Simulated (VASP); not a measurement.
# Cr (I4/mmm) in VASP: a series of runs

Cr is run at these levels: PBE; tasks: single point.

Program: VASP 6.6.1. These are calculated values, not measurements. Logs are shortened: lines on timing, memory, paths and dates and some standing lists are left out, and cuts for length are marked.

## Step 1: The cell of the first run

Symmetry: I4/mmm, No. 139, tetragonal system. The conventional cell has a = 3.237 Å, b = 3.237 Å, c = 2.289 Å, α = 90.00°, β = 90.00°, γ = 90.00°. Within 3.0 Å of Cr (site symmetry 4/mmm) lie 10 Cr at 2.29 to 2.56 Å.

## Step 2: Single point, PBE

INCAR reads:

```
ALGO     = Fast           # electronic algorithm
EDIFF    = 1E-6           # SCF threshold, eV
ENCUT    = 520            # plane-wave cutoff, eV
GGA      = PE             # functional
ISIF     = 2              # what is computed and relaxed
ISMEAR   = 0              # smearing method
LASPH    = True           # aspherical terms in the spheres
LCHARG   = False          # write CHGCAR
LREAL    = False          # projectors in reciprocal space
LWAVE    = False          # write WAVECAR
NBANDS   = 12             # bands
NELM     = 100            # most SCF steps
PREC     = Accurate       # precision mode
SIGMA    = 0.15           # smearing width, eV
```

KPOINTS reads:

```
k-points
0
Gamma
  26 26 26
```

POSCAR reads:

```
Cr
1.0
   -1.6186156311      1.6186156311      1.1443612512
    1.6186156311     -1.6186156311      1.1443612512
    1.6186156311      1.6186156311     -1.1443612512
Cr
1
Direct
    0.0000000000      0.0000000000      0.0000000000
```

Potentials or basis: VASP PAW PBE potentials, release 64 (Cr_pv).

The run is started by

```bash
> cat potpaw_PBE.64/Cr_pv/POTCAR > POTCAR
> mpirun -np 1 vasp_std > vasp.out
```

OUTCAR:

```text
EDIFF = 1E-6
   ENCUT = 520
   GGA = PE
   ISIF = 2
   ISMEAR = 0
   LASPH = True
   LREAL = False
   NELM = 100
   PREC = Accurate

 ion  position               nearest neighbor table
   1  0.000  0.000  0.000-

  LATTYP: Found a body centered tetragonal cell.
 ALAT       =     3.2372312622
 C/A-ratio  =     0.7070000000

  Lattice vectors:

 A1 = (  -1.6186156311,   1.6186156311,   1.1443612512)
 A2 = (   1.6186156311,  -1.6186156311,   1.1443612512)
 A3 = (   1.6186156311,   1.6186156311,  -1.1443612512)

Analysis of symmetry for initial positions (statically):
=====================================================================
 Subroutine PRICEL returns:
 Original cell was already a primitive cell.

 Routine SETGRP: Setting up the symmetry group for a
 body centered tetragonal supercell.

 Subroutine GETGRP returns: Found 16 space group operations
 (whereof 16 operations were pure point group operations)
 out of a pool of 16 trial point group operations.

The static configuration has the point symmetry D_4h.

Analysis of symmetry for dynamics (positions and initial velocities):
=====================================================================
 Subroutine PRICEL returns:
 Original cell was already a primitive cell.

 Routine SETGRP: Setting up the symmetry group for a
 body centered tetragonal supercell.

 Subroutine GETGRP returns: Found 16 space group operations
 (whereof 16 operations were pure point group operations)
 out of a pool of 16 trial point group operations.

The dynamic configuration has the point symmetry D_4h.

 Subroutine INISYM returns: Found 16 space group operations
 (whereof 16 operations are pure point group operations),
 and found     1 'primitive' translations

----------------------------------------------------------------------------------------

                                     Primitive cell

  volume of cell :      11.9925

  direct lattice vectors                    reciprocal lattice vectors
    -1.618615631  1.618615631  1.144361251     0.000000000  0.308905950  0.436924965
     1.618615631 -1.618615631  1.144361251     0.308905950  0.000000000  0.436924965
     1.618615631  1.618615631 -1.144361251     0.308905950  0.308905950  0.000000000

  length of vectors
     2.559178735  2.559178735  2.559178735     0.535094675  0.535094675  0.436858985

  position of ions in fractional coordinates (direct lattice)
     0.000000000  0.000000000  0.000000000

  ion indices of the primitive-cell ions
   primitive index   ion index
                 1           1

----------------------------------------------------------------------------------------

 KPOINTS: k-points

Automatic generation of k-mesh.
 Grid dimensions read from file:
 generate k-points for:   26   26   26

 Generating k-lattice:

  Cartesian coordinates                     Fractional coordinates (reciprocal lattice)
     0.000000000  0.011880998  0.016804806     0.038461538  0.000000000  0.000000000
     0.011880998  0.000000000  0.016804806     0.000000000  0.038461538  0.000000000
     0.011880998  0.011880998  0.000000000     0.000000000  0.000000000  0.038461538

  Length of vectors
     0.020580564  0.020580564  0.016802269

  Shift w.r.t. Gamma in fractional coordinates (k-lattice)
     0.000000000  0.000000000  0.000000000

 Subroutine IBZKPT returns following result:
 ===========================================

 Found   1330 irreducible k-points:

 Following reciprocal coordinates:
            Coordinates               Weight
  0.000000  0.000000  0.000000      1.000000
  0.038462 -0.000000  0.000000      8.000000
  0.076923 -0.000000  0.000000      8.000000
  0.115385 -0.000000  0.000000      8.000000
  0.153846 -0.000000  0.000000      8.000000
  0.192308 -0.000000  0.000000      8.000000
[... 16 lines left out ...]
  0.346154  0.038462  0.000000     16.000000
  0.384615  0.038462  0.000000     16.000000
 [... further k-points ...]
   k-points           NKPTS =   1330   k-points in BZ     NKDIM =   1330   number of bands    NBANDS=     12
   number of dos      NEDOS =    301   number of ions     NIONS =      1
   total plane-waves  NPLWV =   8000
   dimension x,y,z NGX =    20 NGY =   20 NGZ =   20
   dimension x,y,z NGXF=    40 NGYF=   40 NGZF=   40
   ions per type =               1
   NGX,Y,Z   is equivalent  to a cutoff of  12.99, 12.99, 12.99 a.u.
   NGXF,Y,Z  is equivalent  to a cutoff of  25.98, 25.98, 25.98 a.u.
 SYSTEM =  unknown system
   PREC   = accura    normal or accurate (medium, high low for compatibility)
   ISTART =      0    job   : 0-new  1-cont  2-samecut
   ICHARG =      2    charge: 1-file 2-atom 10-const
   ISPIN  =      1    spin polarized calculation?
   LNONCOLLINEAR =      F non collinear calculations
   LSORBIT =      F    spin-orbit coupling
   LASPH  =      T    aspherical Exc in radial PAW
   ENCUT  =  520.0 eV  38.22 Ry    6.18 a.u.   4.76  4.76  4.76*2*pi/ulx,y,z
   NELM   =    100;   NELMIN=  2; NELMDL= -5     # of ELM steps
   EDIFF  = 0.1E-05   stopping-criterion for ELM
   LREAL  =      F    real-space projection
   EDIFFG = 0.1E-04   stopping-criterion for IOM
   NSW    =      0    number of steps for IOM
   IBRION =     -1    ionic relax: 0-MD 1-quasi-New 2-CG
   NFREE  =      0    steps in history (QN), initial steepest desc. (CG)
   ISIF   =      2    stress and relaxation
   ISYM   =      2    0-nonsym 1-usesym 2-fastsym
   POTIM  = 0.5000    time-step for ionic-motion
   TEBEG  =    0.0;   TEEND  =   0.0 temperature during run
   PSTRESS=    0.0 pullay stress
   NELECT =      12.0000    total number of electrons
   NUPDOWN=      -1.0000    fix difference up-down
   EMIN   =  10.00;   EMAX   =-10.00  energy-range for DOS
   EFERMI =   0.00;   METHOD = LEGACY
   ISMEAR =     0;   SIGMA  =   0.15  broadening in eV -4-tet -1-fermi 0-gaus
   EFERMI_NEDOS =   21; number of points for ismear=-14 and -15
   IALGO  =     68    algorithm
   IMIX   =      4    mixing-type and parameters
     AMIX     =   0.40;   BMIX     =  1.00
     AMIX_MAG =   1.60;   BMIX_MAG =  1.00
  volume/ion in A,a.u.               =      11.99        80.93
  Fermi-wavevector in a.u.,A,eV,Ry     =   1.637439  3.094310 36.480015  2.681205
  Thomas-Fermi vector in A             =   2.728578
   LORBIT       =      0    0 simple, 1 ext, 2 COOP (PROOUT), +10 PAW based schemes
   GGA     = PE    functional components
   LHFCALC =     F    Hartree Fock is set to
   AEXX    =    0.0000 exact exchange contribution
   IVDW    =     0    specifies the selected vdW correction
   LEPSILON=     F    determine dielectric tensor
   LRPA    =     F    only Hartree local field effects (RPA)
 non-spin polarized calculation
 RMM-DIIS sequential band-by-band and
 Gauss-broadening in eV      SIGMA  =   0.15
  energy-cutoff  :      520.00
  volume of cell :       11.99
 maximum number of plane-waves:       337
   NGX =  9   NGY =  9   NGZ =  9

 number of electron      11.9999999 magnetization

 Free energy of the ion-electron system (eV)
  ---------------------------------------------------
  ext. energy  EPLUGINS =         0.00000000
  ---------------------------------------------------
  free energy    TOTEN  =        -9.02121622 eV

  energy without entropy =       -9.00967669  energy(sigma->0) =       -9.01544645

 E-fermi :  10.5731     XC(G=0): -13.3971

 val. band max:       10.5704884077   @ k =  -0.2692  -0.4231   0.1538
 cond. band min:      10.5757311947   @ k =  -0.2692  -0.3077   0.0769
 fundamental gap:      0.0052427870
 Fermi energy:        10.5731147275

 k-point     1 :       0.0000    0.0000    0.0000
  band No.  band energies     occupation
      1     -32.2973      2.00000
      2     -32.2973      2.00000
      3     -31.7545      2.00000
      4       2.8146      2.00000
      5       8.1027      2.00000
      6       9.2030      2.00000
      7      11.4699      0.00000
      8      11.4699      0.00000
      9      12.3326      0.00000
     10      17.7888      0.00000
     11      29.6043      0.00000
     12      29.6043      0.00000

 k-point     2 :       0.0385   -0.0000    0.0000
  band No.  band energies     occupation
      1     -32.3003      2.00000
      2     -32.2996      2.00000
      3     -31.7739      2.00000
      4       2.8904      2.00000
      5       8.1298      2.00000
      6       9.2477      2.00000
      7      11.4252      0.00000
      8      11.4283      0.00000
      9      12.3111      0.00000
     10      17.7888      0.00000
     11      29.6327      0.00000
     12      29.6498      0.00000

 k-point     3 :       0.0769   -0.0000    0.0000
  band No.  band energies     occupation
      1     -32.3098      2.00000
      2     -32.3063      2.00000
      3     -31.8305      2.00000
      4       3.1146      2.00000
      5       8.2061      2.00000
      6       9.3773      2.00000
      7      11.2989      0.00000
      8      11.3135      0.00000
      9      12.2517      0.00000
     10      17.7888      0.00000
     11      29.7004      0.00000
     12      29.7748      0.00000

 k-point     4 :       0.1154   -0.0000    0.0000
  band No.  band energies     occupation
      1     -32.3267      2.00000
      2     -32.3170      2.00000
      3     -31.9186      2.00000
      4       3.4769      2.00000
      5       8.3146      2.00000
      6       9.5750      2.00000
      7      11.1200      0.00000
      8      11.1555      0.00000
      9      12.1657      0.00000
     10      17.7887      0.00000
     11      29.7621      0.00000
     12      29.9466      0.00000

 k-point     5 :       0.1538   -0.0000    0.0000
  band No.  band energies     occupation
      1     -32.3544      2.00000
      2     -32.3311      2.00000
      3     -32.0278      2.00000
      4       3.9579      2.00000
      5       8.4229      2.00000
      6       9.7953      2.00000
      7      10.9592      0.00027
      8      11.0045      0.00005
      9      12.0630      0.00000
     10      17.7886      0.00000
     11      29.7616      0.00000
     12      30.1181      0.00000
[... 228 lines left out ...]
      1     -32.7243      2.00000
      2     -32.3868      2.00000
      3     -32.3126      2.00000
      4       6.0199      2.00000
      5       8.2140      2.00000
      6      10.0041      2.00000
      7      11.2968      0.00000
      8      11.6058      0.00000
      9      12.1445      0.00000
     10      17.7881      0.00000
     11      27.4877      0.00000
     12      28.9000      0.00000

 k-point    22 :       0.3077    0.0385    0.0000
  band No.  band energies     occupation
      1     -32.8572      2.00000
      2     -32.4056      2.00000
      3     -32.3333      2.00000
      4       6.3025      2.00000
      5       7.9997      2.00000
      6      10.3724      1.94155
      7      11.5113      0.00000
      8      11.6901      0.00000
      9      12.6561      0.00000
     10      17.7877      0.00000
     11      25.9825      0.00000
     12      28.3693      0.00000

 k-point    23 :       0.3462    0.0385    0.0000
  band No.  band energies     occupation
      1     -32.9717      2.00000
      2     -32.4220      2.00000
      3     -32.3497      2.00000
      4       6.4048      2.00000
      5       7.7956      2.00000
      6      10.9422      0.00050
      7      11.4500      0.00000
      8      12.1120      0.00000
      9      13.1420      0.00000
     10      17.7871      0.00000
     11      24.5665      0.00000
     12      27.8062      0.00000

 k-point    24 :       0.3846    0.0385    0.0000
  band No.  band energies     occupation
      1     -33.0600      2.00000
      2     -32.4355      2.00000
      3     -32.3622      2.00000
      4       6.4033      2.00000
      5       7.6288      2.00000
      6      11.2863      0.00000
      7      11.6887      0.00000
      8      12.5387      0.00000
      9      13.5592      0.00000
     10      17.7860      0.00000
     11      23.3073      0.00000
     12      27.2866      0.00000

 [... further k-points ...]
[... 5 lines left out ...]
  --------------------------------------------------------------------------------------
  -------------------------------------------------------------------------------------
  Total       -0.6269737     -0.6269737      2.0356636      0.0000000      0.0000000      0.0000000
  in kB      -83.7624365    -83.7624365    271.9606076      0.0000000      0.0000000      0.0000000
  external PRESSURE =      34.8119115 kB  Pullay stress =       0.0000000 kB

 VOLUME and BASIS-vectors are now :
 -----------------------------------------------------------------------------
  energy-cutoff  :      520.00
  volume of cell :       11.99
      direct lattice vectors                 reciprocal lattice vectors
    -1.618615631  1.618615631  1.144361251     0.000000000  0.308905950  0.436924965
     1.618615631 -1.618615631  1.144361251     0.308905950  0.000000000  0.436924965
     1.618615631  1.618615631 -1.144361251     0.308905950  0.308905950  0.000000000

 POSITION                                       TOTAL-FORCE (eV/Angst)
 -----------------------------------------------------------------------------------
      0.00000      0.00000      0.00000         0.000000      0.000000      0.000000
 -----------------------------------------------------------------------------------
    total drift:                               -0.000000     -0.000000      0.000000

  FREE ENERGIE OF THE ION-ELECTRON SYSTEM (eV)
  ---------------------------------------------------
  free  energy   TOTEN  =        -9.0212162216 eV

  energy  without entropy=       -9.0096766851  energy(sigma->0) =       -9.01544645
```

Run time: 4.2 min. Hardware: 1 thread of AMD EPYC 7R43 (Zen 3), shared host; peak memory 0.24 GiB.

Results:

| Property | Result |
| --- | --- |
| Free energy | -9.0212 eV |
| Pressure | 3.5 GPa |
| Band gap on the k mesh | zero (band 6 reaches 13.09 eV, above the bottom of band 7 at 9.26 eV) |

Stress tensor (GPa, compression positive):
```
-8.38  0.00  0.00
 0.00 -8.38  0.00
 0.00  0.00 27.20
```

Caveat: the run has no spin polarisation. Spin polarisation is off, so any magnetic state and its effect on volume and gap are missing.

## Step 3: Single point, PBE

INCAR reads:

```
SYSTEM = Cr
PREC = Accurate ; ENCUT = 520
EDIFF = 1E-7 ; ISMEAR = 0
SIGMA = 0.15 ; LREAL = .FALSE.
LASPH = .TRUE. ; NELM = 80
ALGO = Fast ; ISIF = 2
LWAVE = .FALSE. ; LCHARG = .FALSE.
GGA = PE ; NBANDS = 12
```

KPOINTS reads:

```
regular mesh
0
G
  26 26 26
  0 0 0
```

POSCAR reads:

```
Cr
1.0
   -1.5222193075      1.5222193075      1.2938864114
    1.5222193075     -1.5222193075      1.2938864114
    1.5222193075      1.5222193075     -1.2938864114
Cr
1
Direct
    0.0000000000      0.0000000000      0.0000000000
```

Potentials or basis: VASP PAW PBE potentials, release 64 (Cr_pv).

The run is started by

```bash
> cat potpaw_PBE.64/Cr_pv/POTCAR > POTCAR
> mpirun -np 1 vasp_std > vasp.out
```

It took 3.7 min on 1 thread of AMD EPYC 7R43 (Zen 3), shared host; peak memory 0.24 GiB.

The run converged. Its results:

```
Free energy            : -9.3131 eV
Pressure               : -5.5 GPa
Band gap on the k mesh : zero (band 6 reaches 12.77 eV, above the bottom of band 7 at 9.51 eV)
```

Stress tensor (GPa, compression positive):
```
-18.52   0.00   0.00
  0.00 -18.52   0.00
  0.00   0.00  20.45
```

Levels at points of the mesh, in eV from the Fermi level:
```
           k point  band 4  band 5  band 6  band 7  band 8  band 9
(0.00, 0.00, 0.00)   -7.67   -1.60   -0.15   -0.15    0.24    1.68
(0.50, 0.00, 0.00)   -4.19   -2.68    1.00    1.72    2.30    2.67
(0.50, 0.50, 0.00)   -4.11   -1.08    0.13    0.17    1.05    2.67
(0.50, 0.50, 0.50)   -4.24   -3.78    2.37    2.37    2.58    7.20
```

Caveat: the run has no spin polarisation.

[end of part 1 of 2]
